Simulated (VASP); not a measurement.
## HfSi39 (a cell with a defect): relaxation of the atoms with PBE

HfSi39 (a cell with a defect):

```xyz
40
Lattice="-8.2051 2.7350 -5.4701 8.2051 -2.7350 -5.4701 -2.7350 -8.2051 5.4701" Properties=species:S:1:pos:R:3 pbc="T T T"
Hf    1.3675   -1.3675   -6.8376
Si    1.3482   -4.1241   -4.1049
Si    1.4025   -9.5711    1.4022
Si    1.4292   -6.8094   -1.3728
Si   -4.0882   -1.3283   -6.8269
Si   -4.1026   -4.1026   -4.1026
Si   -4.1308   -6.7760   -1.3623
Si   -1.4025   -1.3690   -4.0679
Si   -1.3482   -6.8161    1.3652
Si   -1.3283   -4.1169   -1.3783
Si    1.3675   -1.3675   -1.3675
Si   -6.8361   -1.4025   -4.1372
Si   -6.8768   -4.0882   -1.3783
Si   -4.0810    1.3482   -4.1003
Si   -4.0743   -1.4292   -1.3623
Si    4.0882   -9.6119   -1.3568
Si   -4.1026   -4.1026    1.3675
Si    6.8161   -4.0833   -4.1003
Si   -1.3690   -6.8026   -4.1372
Si   -1.4292   -4.1308   -6.8428
Si   -0.1453    0.1098   -5.3772
Si    0.0135   -2.7291   -2.7431
Si   -0.0135   -8.2110    2.7270
Si    0.0247   -5.4953   -0.0412
Si   -5.4760    0.0135   -5.4620
Si   -5.4843   -2.7459   -2.7314
Si   -5.5162   -5.4339   -0.0026
Si   -2.7602   -0.0247   -2.6938
Si   -2.7712   -5.5162    2.7377
Si   -2.6890   -2.7712   -0.0026
Si   -2.7291   -8.2187   -5.4620
Si   -0.1098   -2.8804   -8.2980
Si   -0.0247   -5.4449   -5.5113
Si    0.1098   -8.0598   -2.8279
Si    2.8804   -2.8449   -5.3772
Si    2.7459   -8.2193   -0.0037
Si    2.7712   -5.4240   -2.7324
Si   -2.7099    0.0247   -8.1639
Si   -2.7208   -5.4593   -2.7314
Si   -2.7459   -2.7208   -5.4738
```

| Property | Result |
| --- | --- |
| Program | VASP 6.6.1 |
| Task | relaxation of the atoms |
| Functional | PBE |
| Potentials or basis | VASP PAW PBE potentials, release 64 (Hf_pv, Si) |
| Cutoff | 520 eV |
| k mesh | 1 × 1 × 1 |
| Occupations | gaussian, width 0.01 eV |
| Spin | collinear spin |
| Dipole correction | no |
| Charge | 1 |
| Further INCAR settings | LREAL = Auto; ALGO = Normal; EDIFF = 1e-07; IBRION = 2; EDIFFG = -0.025; NSW = 65; NELECT = 165.0 |

```yaml
Energy_gained_by_relaxing: 0.1 meV/atom
Ionic_steps: 6
Largest_force_after_relaxing: 0.023 eV/Å
Net_moment: 1.00 μB per cell
Site_moments: Hf +0.13; Si +0.01 μB
Valence_electrons_inside_the_program's_atomic_spheres: Hf 8.30; Si 1.66, 1.67, 1.68, 1.74 (each value once)
```

Forces on the atoms (eV/Å):
```
Hf   0.000  0.000  0.000
Si   0.002  0.003 -0.010
Si  -0.011 -0.004 -0.014
Si   0.001  0.008  0.003
Si   0.001  0.008 -0.001
Si   0.000  0.000  0.000
Si  -0.008  0.001 -0.003
Si   0.011  0.004 -0.014
Si  -0.002 -0.003 -0.010
Si   0.008 -0.001  0.001
Si   0.000  0.000  0.000
Si  -0.004  0.011  0.014
Si  -0.008  0.001  0.001
Si  -0.003  0.002  0.010
Si   0.008 -0.001 -0.003
Si  -0.001 -0.008 -0.001
Si   0.000  0.000  0.000
Si   0.003 -0.002  0.010
Si   0.004 -0.011  0.014
Si  -0.001 -0.008  0.003
Si   0.005 -0.009 -0.021
Si  -0.006 -0.003 -0.001
Si   0.006  0.003 -0.001
Si  -0.004 -0.002  0.009
Si   0.003 -0.006  0.001
Si  -0.001 -0.002 -0.003
Si  -0.002  0.001 -0.001
Si  -0.002  0.004 -0.009
Si  -0.001 -0.002  0.001
Si   0.002 -0.001 -0.001
Si  -0.003  0.006  0.001
Si   0.009  0.005  0.021
Si   0.004  0.002  0.009
Si  -0.009 -0.005  0.021
Si  -0.005  0.009 -0.021
Si   0.002 -0.001  0.003
Si   0.001  0.002  0.001
Si   0.002 -0.004 -0.009
Si   0.001  0.002 -0.003
Si  -0.002  0.001  0.003
```

The path:
| step | energy change (eV) | largest force (eV/Å) | pressure (GPa) |
| --- | --- | --- | --- |
| 1 | 0.0000 | 0.1439 | -0.96 |
| 2 | -0.0042 | 0.0533 | -0.98 |
| 3 | -0.0045 | 0.0340 | -0.99 |
| 4 | -0.0052 | 0.0283 | -0.99 |
| 5 | -0.0054 | 0.0284 | -1.00 |
| 6 | -0.0059 | 0.0228 | -1.00 |

Final structure:
```
CELL_PARAMETERS angstrom
-8.20514 2.73505 -5.47009
8.20514 -2.73505 -5.47009
-2.73505 -8.20514 5.47009
ATOMIC_POSITIONS crystal
Hf 0.57500 0.77500 0.10000
Si 0.42740 0.72601 0.40274
Si 0.11962 0.62302 0.99835
Si 0.26899 0.67491 0.69387
Si 0.97163 0.57175 0.29526
Si 0.82500 0.52500 0.60000
Si 0.67509 0.46896 0.89408
Si 0.52467 0.42127 0.20165
Si 0.22326 0.32465 0.79726
Si 0.37364 0.37837 0.50012
Si 0.07500 0.27500 0.10000
Si 0.92873 0.23038 0.40340
Si 0.77825 0.17351 0.69988
Si 0.62399 0.12674 0.00139
Si 0.47488 0.08101 0.30592
Si 0.17649 0.97636 0.90474
Si 0.32500 0.02500 0.60000
Si 0.02535 0.92260 0.19861
Si 0.72698 0.82533 0.79660
Si 0.88104 0.87512 0.50613
Si 0.49830 0.47686 0.99262
Si 0.34927 0.45050 0.29883
Si 0.05167 0.35043 0.90117
Si 0.20276 0.40606 0.60182
Si 0.89950 0.29833 0.19877
Si 0.75121 0.25024 0.50193
Si 0.60196 0.19562 0.79748
Si 0.44906 0.14724 0.10330
Si 0.15438 0.05185 0.70633
Si 0.29815 0.10448 0.40252
Si 0.99957 0.00073 0.00123
Si 0.87314 0.96576 0.32143
Si 0.70424 0.90094 0.59818
Si 0.54433 0.85170 0.87857
Si 0.38424 0.80567 0.20738
Si 0.09975 0.70169 0.80097
Si 0.24552 0.74804 0.49367
Si 0.94394 0.64576 0.09670
Si 0.64831 0.54928 0.69807
Si 0.80072 0.59879 0.39903
```

Levels at points of the mesh, in eV from the Fermi level:
Spin up:
| k point | band 79 | band 80 | band 81 | band 82 | band 83 | band 84 | band 85 | band 86 | band 87 | band 88 |
| --- | --- | --- | --- | --- | --- | --- | --- | --- | --- | --- |
| (0.00, 0.00, 0.00) | -0.74 | -0.69 | -0.09 | -0.06 | -0.06 | 0.61 | 0.93 | 1.28 | 1.71 | 1.71 |
Spin down:
| k point | band 78 | band 79 | band 80 | band 81 | band 82 | band 83 | band 84 | band 85 |
| --- | --- | --- | --- | --- | --- | --- | --- | --- |
| (0.00, 0.00, 0.00) | -0.69 | -0.69 | -0.65 | -0.06 | 0.00 | 0.00 | 0.63 | 0.94 |

Wall time 6.6 min on 1 × NVIDIA H100 80GB with 1 thread of AMD EPYC 7R13 Processor (Zen 3) (shared host), peak memory 1.8 GiB.

Caveat: the k points lie up to 0.77 Å⁻¹ apart; the cell carries a net charge on a neutralising background, which shifts energy and pressure; the cell is charged against a uniform background, so pressure and absolute levels hang on convention; spin-orbit coupling is left out, which moves the levels of the heavy elements.
